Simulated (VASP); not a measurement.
# ZrSeS in VASP: single point with PBE+D3(BJ)

Aim: the single point of ZrSeS with PBE+D3(BJ).

Everything below comes from runs of VASP 6.6.1. Logs are shortened: lines on timing, memory, paths and dates and some standing lists are left out, and cuts for length are marked.

### Step 1. The cell of the first run

The cell holds a slab with vacuum, 3 atoms: a = 3.603 Å, b = 3.603 Å, c = 24.025 Å, α = 90.00°, β = 90.00°, γ = 120.00°.

### Step 2. Single point, PBE+D3(BJ)

File INCAR:

```
PREC     = Accurate       # precision mode
ENCUT    = 400            # plane-wave cutoff, eV
EDIFF    = 1E-6           # SCF threshold, eV
ISMEAR   = 0              # smearing method
SIGMA    = 0.05           # smearing width, eV
LREAL    = False          # projectors in reciprocal space
LASPH    = True           # aspherical terms in the spheres
NELM     = 120            # most SCF steps
ALGO     = Normal         # electronic algorithm
ISIF     = 2              # what is computed and relaxed
LWAVE    = False          # write WAVECAR
LCHARG   = False          # write CHGCAR
LDIPOL   = True         
IDIPOL   = 3            
DIPOL    = 0.5 0.5 0.257
GGA      = PE             # functional
IVDW     = 12             # dispersion correction
NBANDS   = 19             # bands
GGA_COMPAT= False        
NELMDL   = -8
```

File KPOINTS:

```
regular mesh
0
Gamma
  9 9 1
```

File POSCAR:

```
ZrSeS
1.0
    3.6033655695      0.0000000000      0.0000000000
   -1.8016827848      3.1206061223      0.0000000000
    0.0000000000      0.0000000000     24.0249967187
Zr S Se
1 1 1
Direct
    0.0000000000      0.0000000000      0.2603761895
    0.3333333333      0.6666666667      0.3231009124
    0.3333333333      0.6666666667      0.1873049163
```

Potentials or basis: VASP PAW PBE potentials, release 64 (Zr_sv, S, Se).

Started as:

```console
$ cat potpaw_PBE.64/Zr_sv/POTCAR potpaw_PBE.64/S/POTCAR potpaw_PBE.64/Se/POTCAR > POTCAR
$ mpirun -np 1 vasp_std > vasp.out
```

OUTCAR:

```text
PREC = Accurate
   ENCUT = 400
   EDIFF = 1E-6
   ISMEAR = 0
   LREAL = False
   LASPH = True
   NELM = 120
   ISIF = 2
   GGA = PE
   IVDW = 12
   NELMDL = -8
 IVDW          = 12

 ion  position               nearest neighbor table
   1  0.000  0.000  0.260-   2 2.57   2 2.57   2 2.57   3 2.72   3 2.72   3 2.72
   2  0.333  0.667  0.323-   1 2.57   1 2.57   1 2.57
   3  0.333  0.667  0.187-   1 2.72   1 2.72   1 2.72

  LATTYP: Found a hexagonal cell.
 ALAT       =     3.6033655695
 C/A-ratio  =     6.6673769995

  Lattice vectors:

 A1 = (   3.6033655695,   0.0000000000,   0.0000000000)
 A2 = (  -1.8016827848,   3.1206061223,   0.0000000000)
 A3 = (   0.0000000000,   0.0000000000,  24.0249967187)

Analysis of symmetry for initial positions (statically):
=====================================================================
 Subroutine PRICEL returns:
 Original cell was already a primitive cell.

 Routine SETGRP: Setting up the symmetry group for a
 hexagonal supercell.

 Subroutine GETGRP returns: Found  6 space group operations
 (whereof  6 operations were pure point group operations)
 out of a pool of 24 trial point group operations.

The static configuration has the point symmetry C_3v.

Analysis of symmetry for dynamics (positions and initial velocities):
=====================================================================
 Subroutine PRICEL returns:
 Original cell was already a primitive cell.

 Routine SETGRP: Setting up the symmetry group for a
 hexagonal supercell.

 Subroutine GETGRP returns: Found  6 space group operations
 (whereof  6 operations were pure point group operations)
 out of a pool of 24 trial point group operations.

The dynamic configuration has the point symmetry C_3v.

 Subroutine INISYM returns: Found  6 space group operations
 (whereof  6 operations are pure point group operations),
 and found     1 'primitive' translations

----------------------------------------------------------------------------------------

                                     Primitive cell

  volume of cell :     270.1535

  direct lattice vectors                    reciprocal lattice vectors
     3.603365570  0.000000000  0.000000000     0.277518331  0.160225283  0.000000000
    -1.801682785  3.120606122  0.000000000     0.000000000  0.320450567  0.000000000
     0.000000000  0.000000000 24.024996719     0.000000000  0.000000000  0.041623315

  length of vectors
     3.603365570  3.603365570 24.024996719     0.320450567  0.320450567  0.041623315

  position of ions in fractional coordinates (direct lattice)
     0.000000000  0.000000000  0.260376190
     0.333333333  0.666666667  0.323100912
     0.333333333  0.666666667  0.187304916

  ion indices of the primitive-cell ions
   primitive index   ion index
                 1           1
                 2           2
                 3           3

----------------------------------------------------------------------------------------

 KPOINTS: regular mesh

Automatic generation of k-mesh.
 Grid dimensions read from file:
 generate k-points for:    9    9    1

 Generating k-lattice:

  Cartesian coordinates                     Fractional coordinates (reciprocal lattice)
     0.030835370  0.017802809  0.000000000     0.111111111  0.000000000  0.000000000
     0.000000000  0.035605619  0.000000000     0.000000000  0.111111111  0.000000000
     0.000000000  0.000000000  0.041623315     0.000000000  0.000000000  1.000000000

  Length of vectors
     0.035605619  0.035605619  0.041623315

  Shift w.r.t. Gamma in fractional coordinates (k-lattice)
     0.000000000  0.000000000  0.000000000

 Subroutine IBZKPT returns following result:
 ===========================================

 Found     12 irreducible k-points:

 Following reciprocal coordinates:
            Coordinates               Weight
  0.000000  0.000000  0.000000      1.000000
  0.111111 -0.000000  0.000000      6.000000
  0.222222 -0.000000  0.000000      6.000000
  0.333333 -0.000000  0.000000      6.000000
  0.444444 -0.000000  0.000000      6.000000
  0.111111  0.111111  0.000000      6.000000
  0.222222  0.111111  0.000000     12.000000
  0.333333  0.111111  0.000000     12.000000
  0.444444  0.111111  0.000000      6.000000
  0.222222  0.222222  0.000000      6.000000
  0.333333  0.222222  0.000000     12.000000
  0.333333  0.333333  0.000000      2.000000
   k-points           NKPTS =     12   k-points in BZ     NKDIM =     12   number of bands    NBANDS=     19
   number of dos      NEDOS =    301   number of ions     NIONS =      3
   total plane-waves  NPLWV =  92160
   dimension x,y,z NGX =    24 NGY =   24 NGZ =  160
   dimension x,y,z NGXF=    48 NGYF=   48 NGZF=  320
   ions per type =               1   1   1
   NGX,Y,Z   is equivalent  to a cutoff of  11.07, 11.07, 11.07 a.u.
   NGXF,Y,Z  is equivalent  to a cutoff of  22.15, 22.15, 22.14 a.u.
 SYSTEM =  unknown system
   PREC   = accura    normal or accurate (medium, high low for compatibility)
   ISTART =      0    job   : 0-new  1-cont  2-samecut
   ICHARG =      2    charge: 1-file 2-atom 10-const
   ISPIN  =      1    spin polarized calculation?
   LNONCOLLINEAR =      F non collinear calculations
   LSORBIT =      F    spin-orbit coupling
   LASPH  =      T    aspherical Exc in radial PAW
   ENCUT  =  400.0 eV  29.40 Ry    5.42 a.u.   5.88  5.88 39.18*2*pi/ulx,y,z
   NELM   =    120;   NELMIN=  2; NELMDL= -8     # of ELM steps
   EDIFF  = 0.1E-05   stopping-criterion for ELM
   LREAL  =      F    real-space projection
   EDIFFG = 0.1E-04   stopping-criterion for IOM
   NSW    =      0    number of steps for IOM
   IBRION =     -1    ionic relax: 0-MD 1-quasi-New 2-CG
   NFREE  =      0    steps in history (QN), initial steepest desc. (CG)
   ISIF   =      2    stress and relaxation
   ISYM   =      2    0-nonsym 1-usesym 2-fastsym
   POTIM  = 0.5000    time-step for ionic-motion
   TEBEG  =    0.0;   TEEND  =   0.0 temperature during run
   PSTRESS=    0.0 pullay stress
   NELECT =      24.0000    total number of electrons
   NUPDOWN=      -1.0000    fix difference up-down
   EMIN   =  10.00;   EMAX   =-10.00  energy-range for DOS
   EFERMI =   0.00;   METHOD = LEGACY
   ISMEAR =     0;   SIGMA  =   0.05  broadening in eV -4-tet -1-fermi 0-gaus
   EFERMI_NEDOS =   21; number of points for ismear=-14 and -15
   IALGO  =     38    algorithm
   IMIX   =      4    mixing-type and parameters
     AMIX     =   0.40;   BMIX     =  1.00
     AMIX_MAG =   1.60;   BMIX_MAG =  1.00
  volume/ion in A,a.u.               =      90.05       607.70
  Fermi-wavevector in a.u.,A,eV,Ry     =   0.730480  1.380407  7.260084  0.533601
  Thomas-Fermi vector in A             =   1.822460
   LORBIT       =      0    0 simple, 1 ext, 2 COOP (PROOUT), +10 PAW based schemes
   GGA     = PE    functional components
   LHFCALC =     F    Hartree Fock is set to
   AEXX    =    0.0000 exact exchange contribution
   IVDW    =    12    specifies the selected vdW correction
   LEPSILON=     F    determine dielectric tensor
   LRPA    =     F    only Hartree local field effects (RPA)
 non-spin polarized calculation
 Gauss-broadening in eV      SIGMA  =   0.05
  energy-cutoff  :      400.00
  volume of cell :      270.15
 maximum number of plane-waves:      4926
 NGX is ok and might be reduce to    24
   NGX = 11   NGY = 11   NGZ = 79

 dipolmoment           0.000000      0.000000      0.001104 electrons x Angstroem

 number of electron      24.0000001 magnetization

 dipolmoment           0.000000      0.000000     -0.005430 electrons x Angstroem

 Free energy of the ion-electron system (eV)
  ---------------------------------------------------
  ext. energy  EPLUGINS =         0.00000000
  ---------------------------------------------------
  free energy    TOTEN  =       -20.02457524 eV

  energy without entropy =      -20.02457524  energy(sigma->0) =      -20.02457524

 E-fermi :  -3.4100     XC(G=0):  -2.9627

 val. band max:       -3.6992126925   @ k =   0.1111   0.1111   0.0000
 cond. band min:      -2.7839222413   @ k =   0.4444  -0.0000   0.0000
 fundamental gap:      0.9152904512
 Fermi energy:        -3.4099856710

 k-point     1 :       0.0000    0.0000    0.0000
  band No.  band energies     occupation
      1     -52.2657      2.00000
      2     -30.2833      2.00000
      3     -30.2121      2.00000
      4     -30.2121      2.00000
      5     -16.1207      2.00000
      6     -15.0688      2.00000
[... 11 lines left out ...]
     18       1.0525      0.00000
     19       2.4598      0.00000

 k-point     2 :       0.1111   -0.0000    0.0000
  band No.  band energies     occupation
      1     -52.2629      2.00000
      2     -30.2756      2.00000
      3     -30.2471      2.00000
      4     -30.2198      2.00000
      5     -16.0068      2.00000
      6     -15.0379      2.00000
[... 11 lines left out ...]
     18       1.7193      0.00000
     19       2.6818      0.00000

 k-point     3 :       0.2222   -0.0000    0.0000
  band No.  band energies     occupation
      1     -52.2559      2.00000
      2     -30.3360      2.00000
      3     -30.2549      2.00000
      4     -30.2391      2.00000
      5     -15.7089      2.00000
      6     -14.9542      2.00000
[... 11 lines left out ...]
     18       2.7936      0.00000
     19       3.2374      0.00000

 k-point     4 :       0.3333   -0.0000    0.0000
  band No.  band energies     occupation
      1     -52.2480      2.00000
      2     -30.4342      2.00000
      3     -30.2611      2.00000
      4     -30.2319      2.00000
      5     -15.3550      2.00000
      6     -14.8428      2.00000
[... 143 lines left out ...]
     18       4.0353      0.00000
     19       4.4752      0.00000

 k-point    11 :       0.3333    0.2222    0.0000
  band No.  band energies     occupation
      1     -52.2405      2.00000
      2     -30.4637      2.00000
      3     -30.3447      2.00000
      4     -30.2102      2.00000
      5     -15.0319      2.00000
      6     -14.6865      2.00000
[... 11 lines left out ...]
     18       3.7404      0.00000
     19       4.7699      0.00000

 k-point    12 :       0.3333    0.3333    0.0000
  band No.  band energies     occupation
      1     -52.2391      2.00000
      2     -30.4407      2.00000
      3     -30.3890      2.00000
      4     -30.2062      2.00000
      5     -14.9784      2.00000
      6     -14.6464      2.00000
[... 11 lines left out ...]
     18       3.7865      0.00000
     19       4.3483      0.00000

------------------------ aborting loop because EDIFF is reached ----------------------------------------

 vacuum level on the upper side and lower side of the slab       (xc-potential included)        -0.050         0.035

 Edisp (eV)   -0.80140

 E8    (eV) :    -0.3733

  FORCE on cell =-STRESS in cart. coord.  units (eV):
  Direction    XX          YY          ZZ          XY          YZ          ZX
  --------------------------------------------------------------------------------------
  -------------------------------------------------------------------------------------
  Total      -0.02128    -0.02128    -0.00631     0.00000     0.00000    -0.00000
  in kB      -0.12623    -0.12623    -0.03742     0.00000     0.00000    -0.00000
  external pressure =       -0.10 kB  Pullay stress =        0.00 kB

 VOLUME and BASIS-vectors are now :
 -----------------------------------------------------------------------------
  energy-cutoff  :      400.00
  volume of cell :      270.15
      direct lattice vectors                 reciprocal lattice vectors
     3.603365570  0.000000000  0.000000000     0.277518331  0.160225283  0.000000000
    -1.801682785  3.120606122  0.000000000     0.000000000  0.320450567  0.000000000
     0.000000000  0.000000000 24.024996719     0.000000000  0.000000000  0.041623315

 POSITION                                       TOTAL-FORCE (eV/Angst)
 -----------------------------------------------------------------------------------
      0.00000      0.00000      6.25554         0.000000     -0.000000      0.003190
     -0.00000      2.08040      7.76250        -0.000000      0.000000      0.010401
     -0.00000      2.08040      4.50000        -0.000000     -0.000000     -0.013591
 -----------------------------------------------------------------------------------
    total drift:                               -0.000000     -0.000000      0.000004

  FREE ENERGIE OF THE ION-ELECTRON SYSTEM (eV)
  ---------------------------------------------------
  free  energy   TOTEN  =       -20.8259718354 eV

  energy  without entropy=      -20.8259718354  energy(sigma->0) =      -20.82597184

 vacuum level on the upper side and lower side of the slab         2.757         2.841
```

Wall time 1.7 min (1 thread of Intel Xeon 8259CL, shared host); peak memory 0.31 GiB.

What came out:

| Property | Result |
| --- | --- |
| Free energy | -20.8260 eV |
| Largest force | 0.014 eV/Å |
| Band gap on the k mesh | 0.92 eV, indirect (least direct gap 1.21 eV) |
| Dispersion energy per atom | -0.267 eV |

Forces in eV/Å, atoms in the order of the input:
```
Zr   0.000  0.000  0.003
S    0.000  0.000  0.010
Se   0.000  0.000 -0.014
```

Levels at points of the mesh, in eV from the valence-band top:
```
           k point  band 10  band 11  band 12  band 13  band 14  band 15
(0.00, 0.00, 0.00)    -0.44    -0.12    -0.12     2.26     3.73     3.73
```
